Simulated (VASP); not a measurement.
Here is a VASP 6.6.1 calculation.

File INCAR:

```
SYSTEM = Ru2Pt
PREC     = Accurate       ! precision mode
ENCUT    = 500            ! plane-wave cutoff, eV
EDIFF    = 1E-6           ! SCF threshold, eV
ISMEAR   = 0              ! smearing method
SIGMA    = 0.2            ! smearing width, eV
LREAL    = .False.        ! projectors in reciprocal space
LASPH    = .True.         ! aspherical terms in the spheres
NELM     = 120            ! most SCF steps
ALGO     = Normal         ! electronic algorithm
ISIF     = 2              ! what is computed and relaxed
LWAVE    = .False.        ! write WAVECAR
LCHARG   = .False.        ! write CHGCAR
GGA      = PE             ! functional
NBANDS   = 26             ! bands
GGA_COMPAT= .False.
```

Contents of KPOINTS:

```
regular mesh
0
Gamma
  7 7 7
  0 0 0
```

POSCAR

```
Ru2Pt
1.0
    0.0000000000      2.9616162087      2.9616162087
    2.9616162087      0.0000000000      2.9616162087
    2.9616162087      2.9616162087      0.0000000000
Ru Pt
2 1
Direct
    0.2500000000      0.2500000000      0.2500000000
    0.7500000000      0.7500000000      0.7500000000
    0.0000000000      0.0000000000      0.0000000000
```

Potentials or basis: VASP PAW PBE potentials, release 64 (Ru_pv, Pt).

Run with:

```console
$ cat potpaw_PBE.64/Ru_pv/POTCAR potpaw_PBE.64/Pt/POTCAR > POTCAR
$ mpirun -np 1 vasp_std > vasp.out
```

Question: What does it give for the band gap on the k mesh?

Answer: Zero (bands 19 and 20 overlap by 1.02 eV).

Question: Estimate the pressure.

Answer: -0.3 GPa.

Caveat: spin-orbit coupling is left out, which moves the levels of the heavy elements.

The PBE single point behind this (3 atoms in its input) took 30 s on one MPI rank of Intel Xeon (Emerald Rapids). The host was shared with other jobs.
